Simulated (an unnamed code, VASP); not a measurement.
**PbS in VASP and in the unnamed code**

The input INCAR:

```
  PREC = Accurate
  ENCUT = 520
  EDIFF = 1E-6
  ISMEAR = 0
  SIGMA = 0.03
  LREAL = False
  LASPH = True
  NELM = 60
  ALGO = Normal
  ISIF = 2
  LWAVE = False
  LCHARG = False
  GGA = PS
  NBANDS = 28
```

File KPOINTS:

```
regular mesh
0
Gamma
  9 9 6
```

File POSCAR:

```
PbS
1.0
    2.0338043806     -3.5227081383      0.0000000000
    2.0338043806      3.5227081383      0.0000000000
    0.0000000000      0.0000000000      7.3127322585
Pb S
2 2
Direct
    0.0000110101      0.9999889899      0.4744806178
    0.9999889899      0.0000110101      0.9744806178
    0.6666671182      0.3333328818      0.7047193822
    0.3333328818      0.6666671182      0.2047193822
```

Input for the unnamed code:

```yaml
crystal:
  lattice:
    - [2.0338043806, -3.5227081383, 0.0]
    - [2.0338043806, 3.5227081383, 0.0]
    - [0.0, 0.0, 7.3127322585]
  atoms:
    - { symbol: Pb, position: [1.10101e-05, 0.9999889899, 0.4744806178] }
    - { symbol: Pb, position: [0.9999889899, 1.10101e-05, 0.9744806178] }
    - { symbol: S, position: [0.6666671182, 0.3333328818, 0.7047193822] }
    - { symbol: S, position: [0.3333328818, 0.6666671182, 0.2047193822] }
basis:
  ecutwfc: 420
kpoints:
  mp_grid: { grid: [9, 9, 6] }
hamiltonian:
  xc: pbesol
scf:
  occupations: { method: gaussian, width: 0.03 }
output:
  forces: true
  stress: true
  eigenvalues: true
```

Alike in both runs: task single point; functional PBEsol; k mesh 9 × 9 × 6; occupations gaussian, width 0.03 eV; no spin polarisation.

|  | VASP | unnamed code |
| --- | --- | --- |
| version | VASP 6.6.1 | unnamed code |
| potentials or method | VASP PAW PBE potentials, release 64 (Pb_d, S) | scalar-relativistic, plane waves, PAW |
| plane-wave cutoff (eV) | 520 | 420 |
| valence electrons in the cell | 40 | 40 |

The unnamed code gave:

* gap on the k mesh at the Fermi level (eV): 0.15
* least direct gap on the mesh (eV): 0.57
* pressure (GPa): 0.0

Question: Which values does VASP return?

Answer: gap on the k mesh at the Fermi level (eV): 0.15; least direct gap on the mesh (eV): 0.57; pressure (GPa): -0.1.

VASP's potentials were made for PBE, not for PBEsol. With one functional, cell and mesh, what is left measures potentials, basis and numerics.

Neither program's run includes spin-orbit coupling.

How long it took:

- unnamed code: 17 s of wall time on 1 thread of an Arm Neoverse V2, started by `dft run input.yaml --threads 1 --pin off --max-ram 2560MiB --backend cpu --events-out ev --progress --plain --runs-dir out`.

Each time is that of a single run on a shared host, so it is rough. A run may also have computed things that aren't shown. The unnamed code was a development build.
